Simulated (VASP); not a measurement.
Wanted: the native input for a VASP 6.6.1 run.

| Item | Value |
| --- | --- |
| Task | single point |
| Functional | PBEsol |
| Potentials or basis | VASP PAW PBE potentials, release 64 (Ba_sv) |
| Cutoff | 520 eV |
| k mesh | 6 × 6 × 6 |
| Occupations | fermi-dirac, width 0.1 eV |
| Spin | no spin polarisation |
| Dipole correction | no |
| Further INCAR settings | ALGO = Normal; EDIFF = 1e-06; NBANDS = 11 |

The structure of Ba lies in POSCAR:

```
Ba
1.0
   -2.4436395255      2.4436395255      2.4436395255
    2.4436395255     -2.4436395255      2.4436395255
    2.4436395255      2.4436395255     -2.4436395255
Ba
1
Direct
    0.0000000000      0.0000000000      0.0000000000
```

One way to write it, as run:

INCAR

```
PREC = Accurate
ENCUT = 520
EDIFF = 1E-6
ISMEAR = -1
SIGMA = 0.1
LREAL = False
LASPH = True
NELM = 80
ALGO = Normal
ISIF = 2
LWAVE = False
LCHARG = True
GGA = PS
LELF = True
LVHAR = True
NBANDS = 11
```

KPOINTS

```
regular mesh
0
Gamma
  6 6 6
```

Potentials or basis: VASP PAW PBE potentials, release 64 (Ba_sv).

Command:

```bash
$ cat potpaw_PBE.64/Ba_sv/POTCAR > POTCAR
$ mpirun -np 1 vasp_std > vasp.out
```

It gave:

* Pressure: 0.1 GPa
* Band gap on the k mesh: zero (bands 5 and 6 overlap by 0.73 eV)

Caveat: the PAW data sets were made with another functional, which shifts forces and pressure a little; spin-orbit coupling is left out, which moves the levels of the heavy elements.

Run time: 4.8 s on 1 thread of Oxide Virtual Turin-like Processor, with other jobs on the host, peak memory 0.14 GiB.
